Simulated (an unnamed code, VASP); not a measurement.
**GaN: VASP beside the unnamed code**

```
CELL_PARAMETERS angstrom
0.00000 2.22771 2.22771
2.22771 0.00000 2.22771
2.22771 2.22771 0.00000
ATOMIC_POSITIONS crystal
Ga 0.00000 0.00000 0.00000
N 0.25000 0.25000 0.25000
```

Alike in both runs: functional LDA; k mesh 18 × 18 × 18; occupations fermi-dirac, width 0.05 eV; no spin polarisation.

The unnamed code relaxed the structure, and its values are those at the end. VASP's run is a single point on that final structure, the one shown.

|  | VASP | unnamed code |
| --- | --- | --- |
| version | VASP 6.6.1 | unnamed code |
| potentials or method | VASP PAW LDA potentials, release 64 (Ga_d, N) | PAW with the unnamed code's default frozen-core files, scalar-relativistic |
| plane-wave cutoff (eV) | 520 | 420 |
| valence electrons in the cell | 18 | 18 |

The unnamed code gave:

```
pressure (GPa) : 0.0
```

Question: Which values does VASP return?

Answer: Pressure (GPa): 1.1.

LDA's correlation is that of Perdew and Zunger in VASP and of Perdew and Wang (1992) in the unnamed code.

Cost of the runs:

- unnamed code: 62 s of wall time on 1 thread of an Intel Xeon Platinum 8488C (Sapphire Rapids), started by `dft run input.yaml --threads 1 --pin off --max-ram 3072MiB --backend cpu --events-out ev --progress --plain --runs-dir out`.

Each time is that of a single run on a shared host, so it is rough. The unnamed code's time covers its whole relaxation, of 7 steps. The unnamed code was a development build. These times show the scale of the cost.
